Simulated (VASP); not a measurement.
A run of VASP 6.6.1 is set up as follows.

File INCAR:

```
SYSTEM = CdO
PREC = Accurate
ENCUT = 520
EDIFF = 1E-8
ISMEAR = -1
SIGMA = 0.02
LREAL = .FALSE.
LASPH = .TRUE.
NELM = 120
ALGO = Normal
ISIF = 2
LWAVE = .FALSE.
LCHARG = .FALSE.
GGA = PE
LEFG = .TRUE.
NBANDS = 20
GGA_COMPAT = .FALSE.
```

The input KPOINTS:

```
Automatic mesh
0
G
  11 11 11
  0 0 0
```

File POSCAR:

```
CdO
1.0
    0.0000000000      2.3284167141      2.3284167141
    2.3284167141      0.0000000000      2.3284167141
    2.3284167141      2.3284167141      0.0000000000
Cd O
1 1
Direct
    0.0000000000      0.0000000000      0.0000000000
    0.5000000000      0.5000000000      0.5000000000
```

Potentials or basis: VASP PAW PBE potentials, release 64 (Cd_sv_GW, O).

Command:

```console
$ cat potpaw_PBE.64/Cd_sv_GW/POTCAR potpaw_PBE.64/O/POTCAR > POTCAR
$ mpirun -np 1 vasp_std > vasp.out
```

Question: What does it give for the pressure?

Answer: 8.1 GPa.

Question: Estimate the band gap on the k mesh.

Answer: Zero (bands 13 and 14 overlap by 0.33 eV).

Caveat: the cell stands under pressure; semilocal functionals underestimate gaps, and a narrow one can read as zero.

Cost: the VASP run behind this (2 atoms in its input) needed 16 s (wall time) on one MPI rank of Intel Xeon 6975P-C (Granite Rapids). The host was shared with other jobs, which can slow a run.
